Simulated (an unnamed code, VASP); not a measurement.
Zr in VASP and in the unnamed code

INCAR

```
SYSTEM = Zr
PREC = Accurate ; ENCUT = 600
EDIFF = 1E-6 ; ISMEAR = 0
SIGMA = 0.1 ; LREAL = .FALSE.
LASPH = .TRUE. ; NELM = 100
ALGO = Fast ; ISIF = 3
LWAVE = .FALSE. ; LCHARG = .FALSE.
GGA = PE ; IBRION = 2
NSW = 100 ; EDIFFG = -0.01
```

The input KPOINTS:

```
regular mesh
0
G
  15 15 4
  0 0 0
```

The input POSCAR:

```
Zr
1.0
    3.2208983504      0.0000000000      0.0000000000
   -1.6104491752      2.7893797945      0.0000000000
    0.0000000000      0.0000000000     10.4097738488
Zr
4
Direct
    0.0000000000      0.0000000000      0.0000000000
    0.0000000000      0.0000000000      0.5000000000
    0.3333333333      0.6666666667      0.7500000000
    0.6666666667      0.3333333333      0.2500000000
```

Input for the unnamed code:

```yaml
crystal:
  lattice:
    - [3.2208983504, 0.0, 0.0]
    - [-1.6104491752, 2.7893797945, 0.0]
    - [0.0, 0.0, 10.4097738488]
  atoms:
    - { symbol: Zr, position: [0.0, 0.0, 0.0] }
    - { symbol: Zr, position: [0.0, 0.0, 0.5] }
    - { symbol: Zr, position: [0.3333333333, 0.6666666667, 0.75] }
    - { symbol: Zr, position: [0.6666666667, 0.3333333333, 0.25] }
basis:
  ecutwfc: 420
kpoints:
  mp_grid: { grid: [15, 15, 4] }
hamiltonian:
  xc: pbe
scf:
  occupations: { method: gaussian, width: 0.1 }
output:
  forces: true
  stress: true
  eigenvalues: true
relax:
  adjacent_minimum: "off"
  f_tol: 0.01
  max_steps: 80
  cell: { stress_tol: 0.05 }
```

Alike in both runs: task relaxation of cell and atoms; functional PBE; k mesh 15 × 15 × 4; occupations gaussian, width 0.1 eV; no spin polarisation.

|  | VASP | unnamed code |
| --- | --- | --- |
| version | VASP 6.6.1 | unnamed code |
| potentials or method | VASP PAW PBE potentials, release 64 (Zr_sv) | scalar-relativistic, plane waves, PAW |
| plane-wave cutoff (eV) | 600 | 420 |
| valence electrons in the cell | 48 | 48 |

|  | VASP | unnamed code | unnamed code less VASP |
| --- | --- | --- | --- |
| gap on the k mesh at the Fermi level, each at its own relaxed structure (eV) | none | none | - |
| relaxed volume (Å³/atom) | 23.42 | 23.41 | -0.010 |
| relaxed length of the cell vector where the two differ most in proportion (Å) | 3.222 | 3.222 | -0.0007 |

A gap of «none» marks a metal or a gap that the smearing closes.
